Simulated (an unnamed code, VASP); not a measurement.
One calculation of AlGa2N3, two programs

```
Al Ga N
1.0
    -1.48640    1.48640    6.31812
     1.48640   -1.48640    6.31812
     1.48640    1.48640   -6.31812
Al Ga N
1 2 3
Direct
  0.00000 0.00000 0.00000
  0.66579 0.66579 0.00000
  0.33421 0.33421 0.00000
  0.16335 0.16335 0.00000
  0.83665 0.83665 0.00000
  0.50000 0.50000 0.00000
```

Alike in both runs: functional PBE; k mesh 8 × 8 × 8; occupations gaussian, width 0.1 eV; no spin polarisation.

The unnamed code relaxed the structure, and its values are those at the end. VASP's run is a single point on that final structure, the one shown.

|  | VASP | unnamed code |
| --- | --- | --- |
| version | VASP 6.6.1 | unnamed code |
| potentials or method | VASP PAW PBE potentials, release 64 (Al, Ga_d, N) | scalar-relativistic, plane waves, PAW |
| plane-wave cutoff (eV) | 520 | 420 |
| valence electrons in the cell | 44 | 44 |

|  | VASP | unnamed code | unnamed code less VASP |
| --- | --- | --- | --- |
| gap on the k mesh at the Fermi level (eV) | 1.24 | 1.26 | +0.011 |
| least direct gap on the mesh (eV) | 2.17 | 2.18 | +0.010 |
| pressure (GPa) | 0.5 | 0.0 | -0.47 |
| rms of the force components (eV/Å) | 0.007 | 0.001 | -0.0063 |

Cost of the runs:

- unnamed code: 135 s of wall time on 1 thread of an Intel Xeon at 2.5 GHz (Skylake/Cascade Lake), started by `dft run input.yaml --threads 1 --pin off --max-ram 2560MiB --backend cpu --events-out ev --progress --plain --runs-dir out`.

Each time is that of a single run on a host shared with other jobs, which can slow it. The unnamed code's time covers its whole relaxation, of 9 steps. The unnamed code was a development build. These times show the scale of the cost.
